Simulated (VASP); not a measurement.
# Mo (Fd-3m) in VASP: notebook

Runs on Mo. Level: PBE. Tasks: electric field gradients.

Everything below comes from runs of VASP 6.6.1. Logs are shortened: lines on timing, memory, paths and dates and some standing lists are left out, and cuts for length are marked.

### 1 The cell of the first run

Symmetry: Fd-3m, No. 227, cubic system. Conventional cell: a = 5.640 Å, b = 5.640 Å, c = 5.640 Å, α = 90.00°, β = 90.00°, γ = 90.00°. Within 3.2 Å of Mo (site symmetry -43m) lie 4 Mo at 2.44 Å.

This isn't the form of Mo at room conditions, which is bcc.

### 2 Electric field gradients, PBE (22.43 Å³/atom)

The input, INCAR:

```
SYSTEM = Mo
PREC = Accurate
ENCUT = 400
EDIFF = 1E-8
ISMEAR = -1
SIGMA = 0.05
LREAL = .FALSE.
LASPH = .TRUE.
NELM = 120
ALGO = Normal
ISIF = 2
LWAVE = .FALSE.
LCHARG = .FALSE.
GGA = PE
LEFG = .TRUE.
NBANDS = 21
GGA_COMPAT = .FALSE.
```

The input, KPOINTS:

```
regular mesh
0
G
  11 11 11
  0 0 0
```

The input, POSCAR:

```
Mo
1.0
    0.0000000000      2.8201862786      2.8201862786
    2.8201862786      0.0000000000      2.8201862786
    2.8201862786      2.8201862786      0.0000000000
Mo
2
Direct
    0.0000000000      0.0000000000      0.0000000000
    0.2500000000      0.2500000000      0.2500000000
```

Potentials or basis: VASP PAW PBE potentials, release 64 (Mo_sv).

Started as:

```console
$ cat potpaw_PBE.64/Mo_sv/POTCAR > POTCAR
$ mpirun -np 1 vasp_std > vasp.out
```

OUTCAR:

```text
SYSTEM = Mo
   PREC = Accurate
   ENCUT = 400
   EDIFF = 1E-8
   ISMEAR = -1
   LREAL = .FALSE.
   LASPH = .TRUE.
   NELM = 120
   ISIF = 2
   GGA = PE

 ion  position               nearest neighbor table
   1  0.000  0.000  0.000-   2 2.44   2 2.44   2 2.44   2 2.44
   2  0.250  0.250  0.250-   1 2.44   1 2.44   1 2.44   1 2.44

  LATTYP: Found a face centered cubic cell.
 ALAT       =     5.6403725572

  Lattice vectors:

 A1 = (   0.0000000000,   2.8201862786,   2.8201862786)
 A2 = (   2.8201862786,   0.0000000000,   2.8201862786)
 A3 = (   2.8201862786,   2.8201862786,   0.0000000000)

Analysis of symmetry for initial positions (statically):
=====================================================================
 Subroutine PRICEL returns:
 Original cell was already a primitive cell.

 Routine SETGRP: Setting up the symmetry group for a
 face centered cubic supercell.

 Subroutine GETGRP returns: Found 48 space group operations
 (whereof 24 operations were pure point group operations)
 out of a pool of 48 trial point group operations.

The static configuration has the point symmetry T_d .
 The point group associated with its full space group is O_h .

Analysis of symmetry for dynamics (positions and initial velocities):
=====================================================================
 Subroutine PRICEL returns:
 Original cell was already a primitive cell.

 Routine SETGRP: Setting up the symmetry group for a
 face centered cubic supercell.

 Subroutine GETGRP returns: Found 48 space group operations
 (whereof 24 operations were pure point group operations)
 out of a pool of 48 trial point group operations.

The dynamic configuration has the point symmetry T_d .
 The point group associated with its full space group is O_h .

 Subroutine INISYM returns: Found 48 space group operations
 (whereof 24 operations are pure point group operations),
 and found     1 'primitive' translations

----------------------------------------------------------------------------------------

                                     Primitive cell

  volume of cell :      44.8604

  direct lattice vectors                    reciprocal lattice vectors
     0.000000000  2.820186279  2.820186279    -0.177293253  0.177293253  0.177293253
     2.820186279  0.000000000  2.820186279     0.177293253 -0.177293253  0.177293253
     2.820186279  2.820186279  0.000000000     0.177293253  0.177293253 -0.177293253

  length of vectors
     3.988345684  3.988345684  3.988345684     0.307080922  0.307080922  0.307080922

  position of ions in fractional coordinates (direct lattice)
     0.000000000  0.000000000  0.000000000
     0.250000000  0.250000000  0.250000000

  ion indices of the primitive-cell ions
   primitive index   ion index
                 1           1
                 2           2

----------------------------------------------------------------------------------------

 KPOINTS: regular mesh

Automatic generation of k-mesh.
 Grid dimensions read from file:
 generate k-points for:   11   11   11

 Generating k-lattice:

  Cartesian coordinates                     Fractional coordinates (reciprocal lattice)
    -0.016117568  0.016117568  0.016117568     0.090909091  0.000000000  0.000000000
     0.016117568 -0.016117568  0.016117568     0.000000000  0.090909091  0.000000000
     0.016117568  0.016117568 -0.016117568     0.000000000  0.000000000  0.090909091

  Length of vectors
     0.027916447  0.027916447  0.027916447

  Shift w.r.t. Gamma in fractional coordinates (k-lattice)
     0.000000000  0.000000000  0.000000000

 Subroutine IBZKPT returns following result:
 ===========================================

 Found     56 irreducible k-points:

 Following reciprocal coordinates:
            Coordinates               Weight
  0.000000  0.000000  0.000000      1.000000
  0.090909  0.000000  0.000000      8.000000
  0.181818  0.000000  0.000000      8.000000
  0.272727  0.000000  0.000000      8.000000
  0.363636  0.000000  0.000000      8.000000
  0.454545  0.000000  0.000000      8.000000
[... 16 lines left out ...]
 -0.272727  0.181818  0.000000     24.000000
 -0.181818  0.181818  0.000000     12.000000
 [... further k-points ...]
   k-points           NKPTS =     56   k-points in BZ     NKDIM =     56   number of bands    NBANDS=     21
   number of dos      NEDOS =    301   number of ions     NIONS =      2
   total plane-waves  NPLWV =  21952
   dimension x,y,z NGX =    28 NGY =   28 NGZ =   28
   dimension x,y,z NGXF=    56 NGYF=   56 NGZF=   56
   ions per type =               2
   NGX,Y,Z   is equivalent  to a cutoff of  11.67, 11.67, 11.67 a.u.
   NGXF,Y,Z  is equivalent  to a cutoff of  23.34, 23.34, 23.34 a.u.
 SYSTEM =  Mo
   PREC   = accura    normal or accurate (medium, high low for compatibility)
   ISTART =      0    job   : 0-new  1-cont  2-samecut
   ICHARG =      2    charge: 1-file 2-atom 10-const
   ISPIN  =      1    spin polarized calculation?
   LNONCOLLINEAR =      F non collinear calculations
   LSORBIT =      F    spin-orbit coupling
   LASPH  =      T    aspherical Exc in radial PAW
   ENCUT  =  400.0 eV  29.40 Ry    5.42 a.u.   6.50  6.50  6.50*2*pi/ulx,y,z
   NELM   =    120;   NELMIN=  2; NELMDL= -5     # of ELM steps
   EDIFF  = 0.1E-07   stopping-criterion for ELM
   LREAL  =      F    real-space projection
   EDIFFG = 0.1E-06   stopping-criterion for IOM
   NSW    =      0    number of steps for IOM
   IBRION =     -1    ionic relax: 0-MD 1-quasi-New 2-CG
   NFREE  =      0    steps in history (QN), initial steepest desc. (CG)
   ISIF   =      2    stress and relaxation
   ISYM   =      2    0-nonsym 1-usesym 2-fastsym
   POTIM  = 0.5000    time-step for ionic-motion
   TEBEG  =    0.0;   TEEND  =   0.0 temperature during run
   PSTRESS=    0.0 pullay stress
   NELECT =      28.0000    total number of electrons
   NUPDOWN=      -1.0000    fix difference up-down
   EMIN   =  10.00;   EMAX   =-10.00  energy-range for DOS
   EFERMI =   0.00;   METHOD = LEGACY
   ISMEAR =    -1;   SIGMA  =   0.05  broadening in eV -4-tet -1-fermi 0-gaus
   EFERMI_NEDOS =   21; number of points for ismear=-14 and -15
   IALGO  =     38    algorithm
   IMIX   =      4    mixing-type and parameters
     AMIX     =   0.40;   BMIX     =  1.00
     AMIX_MAG =   1.60;   BMIX_MAG =  1.00
  volume/ion in A,a.u.               =      22.43       151.37
  Fermi-wavevector in a.u.,A,eV,Ry     =   1.399071  2.643861 26.632034  1.957399
  Thomas-Fermi vector in A             =   2.522166
   LORBIT       =      0    0 simple, 1 ext, 2 COOP (PROOUT), +10 PAW based schemes
   GGA     = PE    functional components
   LHFCALC =     F    Hartree Fock is set to
   AEXX    =    0.0000 exact exchange contribution
   IVDW    =     0    specifies the selected vdW correction
   LEPSILON=     F    determine dielectric tensor
   LRPA    =     F    only Hartree local field effects (RPA)
 non-spin polarized calculation
  energy-cutoff  :      400.00
  volume of cell :       44.86
 maximum number of plane-waves:       869
 NGX is ok and might be reduce to    28
   NGX = 13   NGY = 13   NGZ = 13

 number of electron      27.9999995 magnetization

 Free energy of the ion-electron system (eV)
  ---------------------------------------------------
  ext. energy  EPLUGINS =         0.00000000
  ---------------------------------------------------
  free energy    TOTEN  =       -17.40948245 eV

  energy without entropy =      -17.38751796  energy(sigma->0) =      -17.39850020

 E-fermi :   7.1813     XC(G=0): -10.9756

 val. band max:        7.1809500074   @ k =  -0.2727   0.2727   0.0000
 cond. band min:       7.1859190625   @ k =   0.2727   0.2727   0.0000
 fundamental gap:      0.0049690550
 Fermi energy:         7.1812632680

 k-point     1 :       0.0000    0.0000    0.0000
  band No.  band energies     occupation
      1     -53.2936      2.00000
      2     -52.5526      2.00000
      3     -27.7147      2.00000
      4     -27.7147      2.00000
      5     -27.7147      2.00000
      6     -26.5368      2.00000
[... 13 lines left out ...]
     20      18.6162      0.00000
     21      19.3757      0.00000
[... 529 lines left out ...]
 k-point    24 :      -0.1818    0.1818    0.0000
  band No.  band energies     occupation
      1     -53.1885      2.00000
      2     -52.6643      2.00000
      3     -27.8855      2.00000
      4     -27.7947      2.00000
      5     -27.6277      2.00000
      6     -26.6179      2.00000
[... 13 lines left out ...]
     20      16.0409      0.00000
     21      16.2439      0.00000

 [... further k-points ...]

------------------------ aborting loop because EDIFF is reached ----------------------------------------

  FORCE on cell =-STRESS in cart. coord.  units (eV):
  Direction    XX          YY          ZZ          XY          YZ          ZX
  --------------------------------------------------------------------------------------
  -------------------------------------------------------------------------------------
  Total        0.7249949      0.7249949      0.7249949      0.0000000      0.0000000     -0.0000000
  in kB       25.8929871     25.8929871     25.8929871      0.0000000      0.0000000     -0.0000000
  external PRESSURE =      25.8929871 kB  Pullay stress =       0.0000000 kB

 VOLUME and BASIS-vectors are now :
 -----------------------------------------------------------------------------
  energy-cutoff  :      400.00
  volume of cell :       44.86
      direct lattice vectors                 reciprocal lattice vectors
     0.000000000  2.820186279  2.820186279    -0.177293253  0.177293253  0.177293253
     2.820186279  0.000000000  2.820186279     0.177293253 -0.177293253  0.177293253
     2.820186279  2.820186279  0.000000000     0.177293253  0.177293253 -0.177293253

 POSITION                                       TOTAL-FORCE (eV/Angst)
 -----------------------------------------------------------------------------------
      0.00000      0.00000      0.00000        -0.000000     -0.000000     -0.000000
      1.41009      1.41009      1.41009         0.000000      0.000000      0.000000
 -----------------------------------------------------------------------------------
    total drift:                                0.000000      0.000000      0.000000

  FREE ENERGIE OF THE ION-ELECTRON SYSTEM (eV)
  ---------------------------------------------------
  free  energy   TOTEN  =       -17.4094824526 eV

  energy  without entropy=      -17.3875179557  energy(sigma->0) =      -17.39850020

 Electric field gradients (V/A^2)
---------------------------------------------------------------------
 ion       V_xx      V_yy      V_zz      V_xy      V_xz      V_yz
---------------------------------------------------------------------
   1      -0.000     0.000     0.000    -0.000    -0.000    -0.000
   2      -0.000     0.000     0.000    -0.000    -0.000    -0.000
---------------------------------------------------------------------

 Electric field gradients after diagonalization (V/A^2)
 (convention: |V_zz| > |V_xx| > |V_yy|)
----------------------------------------------------------------------
 ion       V_xx      V_yy      V_zz     asymmetry (V_yy - V_xx)/ V_zz
----------------------------------------------------------------------
   1       0.000     0.000    -0.000       0.000
   2       0.000     0.000    -0.000       0.000
----------------------------------------------------------------------

           NMR quadrupolar parameters

 Cq : quadrupolar parameter    Cq=e*Q*V_zz/h
 eta: asymmetry parameters     (V_yy - V_xx)/ V_zz
 Q  : nuclear electric quadrupole moment in mb (millibarn)
----------------------------------------------------------------------
 ion       Cq(MHz)       eta       Q (mb)
----------------------------------------------------------------------
   1      -0.000       0.000       1.000
   2      -0.000       0.000       1.000
----------------------------------------------------------------------
```

Run time: 39 s. Hardware: 1 thread of Intel Xeon 8481C, shared host; peak memory 0.17 GiB.

Results:

```
Free energy                             : -17.4095 eV
Pressure                                : 2.6 GPa
Band gap on the k mesh                  : zero (bands 14 and 15 overlap by 0.45 eV)
Largest electric field gradient by atom : under 0.05 V/Å² on every atom
```

### 3 Electric field gradients, PBE (23.58 Å³/atom)

This run uses another cell than the first one, of 23.58 Å³/atom.

The input, INCAR:

```
SYSTEM = Mo
  PREC = Accurate
  ENCUT = 400
  EDIFF = 1E-8
  ISMEAR = -1
  SIGMA = 0.05
  LREAL = .False.
  LASPH = .True.
  NELM = 120
  ALGO = Normal
  ISIF = 2
  LWAVE = .False.
  LCHARG = .False.
  GGA = PE
  LEFG = .True.
  NBANDS = 21
  GGA_COMPAT = .False.
```

The input, KPOINTS:

```
regular mesh
0
Gamma
  11 11 11
  0 0 0
```

The input, POSCAR:

```
Mo
1.0
    0.0000000000      2.8675932216      2.8675932216
    2.8675932216      0.0000000000      2.8675932216
    2.8675932216      2.8675932216      0.0000000000
Mo
2
Direct
    0.0000000000      0.0000000000      0.0000000000
    0.2500000000      0.2500000000      0.2500000000
```

Potentials or basis: VASP PAW PBE potentials, release 64 (Mo_sv).

Started as:

```console
$ cat potpaw_PBE.64/Mo_sv/POTCAR > POTCAR
$ mpirun -np 1 vasp_std > vasp.out
```

OUTCAR:

```text
SYSTEM = Mo
   PREC = Accurate
   ENCUT = 400
   EDIFF = 1E-8
   ISMEAR = -1
   LREAL = .False.
   LASPH = .True.
   NELM = 120
   ISIF = 2
   GGA = PE

 ion  position               nearest neighbor table
   1  0.000  0.000  0.000-   2 2.48   2 2.48   2 2.48   2 2.48
   2  0.250  0.250  0.250-   1 2.48   1 2.48   1 2.48   1 2.48

  LATTYP: Found a face centered cubic cell.
 ALAT       =     5.7351864432

  Lattice vectors:

 A1 = (   0.0000000000,   2.8675932216,   2.8675932216)
 A2 = (   2.8675932216,   0.0000000000,   2.8675932216)
 A3 = (   2.8675932216,   2.8675932216,   0.0000000000)

Analysis of symmetry for initial positions (statically):
=====================================================================
 Subroutine PRICEL returns:
 Original cell was already a primitive cell.

 Routine SETGRP: Setting up the symmetry group for a
 face centered cubic supercell.

 Subroutine GETGRP returns: Found 48 space group operations
 (whereof 24 operations were pure point group operations)
 out of a pool of 48 trial point group operations.

The static configuration has the point symmetry T_d .
 The point group associated with its full space group is O_h .

Analysis of symmetry for dynamics (positions and initial velocities):
=====================================================================
 Subroutine PRICEL returns:
 Original cell was already a primitive cell.

 Routine SETGRP: Setting up the symmetry group for a
 face centered cubic supercell.

 Subroutine GETGRP returns: Found 48 space group operations
 (whereof 24 operations were pure point group operations)
 out of a pool of 48 trial point group operations.
[... 157 lines left out ...]
  band No.  band energies     occupation
      1     -53.8180      2.00000
      2     -53.1941      2.00000
      3     -28.2033      2.00000
      4     -28.2033      2.00000
      5     -28.2033      2.00000
      6     -27.1657      2.00000
[... 565 lines left out ...]
     20      15.0461      0.00000
     21      15.2613      0.00000

 [... further k-points ...]

------------------------ aborting loop because EDIFF is reached ----------------------------------------

  FORCE on cell =-STRESS in cart. coord.  units (eV):
  Direction    XX          YY          ZZ          XY          YZ          ZX
  --------------------------------------------------------------------------------------
  -------------------------------------------------------------------------------------
  Total       -0.8272833     -0.8272833     -0.8272833      0.0000000      0.0000000     -0.0000000
  in kB      -28.1049106    -28.1049106    -28.1049106      0.0000000      0.0000000     -0.0000000
  external PRESSURE =     -28.1049106 kB  Pullay stress =       0.0000000 kB

 VOLUME and BASIS-vectors are now :
 -----------------------------------------------------------------------------
  energy-cutoff  :      400.00
  volume of cell :       47.16
      direct lattice vectors                 reciprocal lattice vectors
     0.000000000  2.867593222  2.867593222    -0.174362248  0.174362248  0.174362248
     2.867593222  0.000000000  2.867593222     0.174362248 -0.174362248  0.174362248
     2.867593222  2.867593222  0.000000000     0.174362248  0.174362248 -0.174362248

 POSITION                                       TOTAL-FORCE (eV/Angst)
 -----------------------------------------------------------------------------------
      0.00000      0.00000      0.00000        -0.000000     -0.000000      0.000000
      1.43380      1.43380      1.43380         0.000000      0.000000     -0.000000
 -----------------------------------------------------------------------------------
    total drift:                                0.000000      0.000000      0.000000

  FREE ENERGIE OF THE ION-ELECTRON SYSTEM (eV)
  ---------------------------------------------------
  free  energy   TOTEN  =       -17.4164909540 eV

  energy  without entropy=      -17.3931790917  energy(sigma->0) =      -17.40483502

 Electric field gradients (V/A^2)
---------------------------------------------------------------------
 ion       V_xx      V_yy      V_zz      V_xy      V_xz      V_yz
---------------------------------------------------------------------
   1      -0.000    -0.000     0.000     0.001     0.001     0.001
   2      -0.000     0.000     0.000     0.001     0.001     0.001
---------------------------------------------------------------------

 Electric field gradients after diagonalization (V/A^2)
 (convention: |V_zz| > |V_xx| > |V_yy|)
----------------------------------------------------------------------
 ion       V_xx      V_yy      V_zz     asymmetry (V_yy - V_xx)/ V_zz
----------------------------------------------------------------------
   1      -0.001    -0.001     0.001       0.000
   2      -0.001    -0.001     0.001       0.000
----------------------------------------------------------------------

           NMR quadrupolar parameters

 Cq : quadrupolar parameter    Cq=e*Q*V_zz/h
 eta: asymmetry parameters     (V_yy - V_xx)/ V_zz
 Q  : nuclear electric quadrupole moment in mb (millibarn)
----------------------------------------------------------------------
 ion       Cq(MHz)       eta       Q (mb)
----------------------------------------------------------------------
   1       0.000       0.000       1.000
   2       0.000       0.000       1.000
----------------------------------------------------------------------
```

It took 29 s on 1 thread of Intel Xeon 8481C, shared host; peak memory 0.17 GiB.

Results:

```yaml
Free_energy: -17.4165 eV
Pressure: -2.8 GPa
Band_gap_on_the_k_mesh: zero (bands 14 and 15 overlap by 0.47 eV)
Largest_electric_field_gradient_by_atom: under 0.05 V/Å² on every atom
```

(Continued in part 2 of 2.)
